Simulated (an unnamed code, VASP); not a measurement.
Si: VASP beside the unnamed code

```xyz
4
Lattice="3.8321 0.0000 0.0000 -1.9161 3.3187 0.0000 0.0000 0.0000 6.2138" Properties=species:S:1:pos:R:3 pbc="T T T"
Si    0.0000    2.2125    0.3838
Si    1.9161    1.1062    3.4907
Si    0.0000    2.2125    2.7231
Si    1.9161    1.1062    5.8300
```

Change from the starting cell: uniaxial_z strain -2.0%.

Alike in both runs: task single point; functional PBE; k mesh 12 × 12 × 4; occupations fermi-dirac, width 0.02 eV; no spin polarisation.

|  | VASP | unnamed code |
| --- | --- | --- |
| version | VASP 6.6.1 | unnamed code |
| potentials or method | VASP PAW PBE potentials, release 64 (Si) | plane waves, PAW |
| plane-wave cutoff (eV) | 520 | 420 |
| valence electrons in the cell | 16 | 16 |

The unnamed code gave:

```
pressure (GPa)                                                : 3.3
traceless stress, the component that is largest in VASP (GPa) : 2.35
rms of the force components (eV/Å)                            : 0.010
```

**Question.** Estimate VASP's values.

**Answer.** Pressure (GPa): 3.2; traceless stress, the component that is largest in VASP (GPa): 2.35; rms of the force components (eV/Å): 0.010.

Atom by atom the forces differ by 0.000 eV/Å (rms over components).

Time and hardware:

- unnamed code: 1.4 s of wall time on 4 threads of an Arm Neoverse V1, started by `dft run input.yaml --threads 4 --pin off --max-ram 4608MiB --backend cpu --events-out ev --progress --plain --runs-dir out`.

Each time is that of a single run on a host shared with other jobs, which can slow it. A run may also have computed things that aren't shown. The unnamed code was a development build.
